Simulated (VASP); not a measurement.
Input of a VASP 6.6.1 run:

Contents of INCAR:

```
  PREC = Accurate
  ENCUT = 520
  EDIFF = 1E-6
  ISMEAR = 0
  SIGMA = 0.1
  LREAL = False
  LASPH = True
  NELM = 150
  ALGO = Normal
  ISIF = 2
  LWAVE = False
  LCHARG = False
  ISPIN = 2
  MAGMOM = 2 0 0 0 0 0 0 0 0 0 0 0 0 0
  LORBIT = 11
  LMAXMIX = 4
  GGA = PE
  NBANDS = 54
```

File KPOINTS:

```
regular mesh
0
Gamma
  4 4 4
```

Contents of POSCAR:

```
NiPdC6N6
1.0
    0.0000000000      5.2010381623      5.2010381623
    5.2010381623      0.0000000000      5.2010381623
    5.2010381623      5.2010381623      0.0000000000
Ni Pd C N
1 1 6 6
Direct
    0.5000000000      0.5000000000      0.5000000000
    0.0000000000      0.0000000000      0.0000000000
    0.8068237292      0.1931762708      0.1931762708
    0.1931762708      0.8068237292      0.1931762708
    0.1931762708      0.1931762708      0.8068237292
    0.1931762708      0.8068237292      0.8068237292
    0.8068237292      0.1931762708      0.8068237292
    0.8068237292      0.8068237292      0.1931762708
    0.6954211982      0.3045788018      0.3045788018
    0.3045788018      0.6954211982      0.3045788018
    0.3045788018      0.3045788018      0.6954211982
    0.3045788018      0.6954211982      0.6954211982
    0.6954211982      0.3045788018      0.6954211982
    0.6954211982      0.6954211982      0.3045788018
```

Potentials or basis: VASP PAW PBE potentials, release 64 (Ni, Pd, C, N).

The run is started by

```console
$ cat potpaw_PBE.64/Ni/POTCAR potpaw_PBE.64/Pd/POTCAR potpaw_PBE.64/C/POTCAR potpaw_PBE.64/N/POTCAR > POTCAR
$ mpirun -np 1 vasp_std > vasp.out
```

(1) Estimate the band gap on the k mesh.

(2) Predict the site moments.

(3) What does it give for the largest force?

Answers

(1) 1.68 eV (least direct gap 1.76 eV).

(2) Ni +1.57; Pd +0.04; C +0.00; N +0.06 μB.

(3) 0.459 eV/Å.

Caveat: a cell with one magnetic atom can't hold antiferromagnetic order, which such compounds often take.

The PBE single point behind this (14 atoms in its input) needed 4.3 min on one MPI rank of AMD EPYC 9R45 (Zen 5). The host was shared with other jobs.
